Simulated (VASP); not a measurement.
Runs of VASP 6.6.1 on N. The structure is that of space group Im-3m (No. 229), or close to it. The cells are those of the table. 

```csv
task,level,cell,gap on the mesh (eV),pressure (GPa)
electric field gradients,PBE,"a = 2.139 Å, angles 110.5°, 1 atom",none,(a)
single point,PBE,"a = 2.111 Å, angles 109.5°, 1 atom",none,-0.3
electric field gradients,PBE+D4,"a = 2.100 Å, angles 109.1°, 1 atom",none,0.4
electric field gradients,PBE,"a = 2.100 Å, angles 109.1°, 1 atom",none,-0.3
```

Alike in all rows: potentials or basis VASP PAW PBE potentials, release 64 (N); no spin polarisation; k mesh 16 × 16 × 16; cutoff (eV) 520; smearing fermi-dirac 0.05 eV.

Question: Estimate the missing entries.

Answer: (a) 0.0.

A gap of «none» marks levels without a gap at the run's occupations.

Cost: 4 timed runs behind this took 5.5 to 17 s of wall time each, on one MPI rank of Intel Xeon 8259CL. For example: PBE single point, 5.5 s. Launch command: `mpirun -np 1 vasp_std > vasp.out`. The hosts were shared with other jobs.
